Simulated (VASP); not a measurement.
## CdH2: single point with PBE

The system is CdH2.

```xyz
3
Lattice="3.1703 0.0000 0.0000 -1.5851 2.7455 0.0000 0.0000 0.0000 5.3376" Properties=species:S:1:pos:R:3 pbc="T T T"
Cd    0.0000    0.0000    0.0000
H     0.0000    1.8304    1.0163
H     1.5851    0.9152    4.3213
```

```yaml
Program: VASP 6.6.1
Task: single point
Functional: PBE
Potentials_or_basis: VASP PAW PBE potentials, release 64 (Cd, H)
Cutoff: 500 eV
k_mesh: 12 × 12 × 6
Occupations: gaussian, width 0.02 eV
Spin: no spin polarisation
Dipole_correction: no
Further_INCAR_settings: ALGO = Normal; EDIFF = 1e-06; NBANDS = 14
```

```yaml
Pressure: 0.2 GPa
Largest_force: 0.026 eV/Å
Band_gap_on_the_k_mesh: 1.69 eV (least direct gap 2.73 eV)
```

Forces in eV/Å, atoms in the order of the input:
```
Cd   0.000  0.000  0.000
H    0.000  0.000  0.026
H    0.000  0.000 -0.026
```

Stress tensor (GPa, compression positive):
```
0.21 0.00 0.00
0.00 0.21 0.00
0.00 0.00 0.12
```

Levels at points of the mesh, in eV from the valence-band top:
```tsv
k point	band 3	band 4	band 5	band 6	band 7	band 8	band 9	band 10	band 11	band 12
(0.00, 0.00, 0.00)	-7.70	-7.23	-7.23	-6.73	-2.50	4.63	9.88	10.63	14.62	14.62
(0.50, 0.00, 0.00)	-7.35	-7.22	-6.96	-3.46	-0.89	3.62	4.78	8.65	9.20	10.01
(0.00, 0.00, 0.50)	-7.70	-7.23	-7.23	-6.57	-3.12	6.83	8.45	11.62	12.78	14.80
(0.50, 0.00, 0.50)	-7.35	-7.21	-6.96	-3.37	-0.78	3.16	3.83	9.35	10.38	10.50
```

Wall time 29 s on 1 thread of Intel Xeon 8481C, on a shared host, peak memory 0.2 GiB.

A k mesh can miss the band edges.
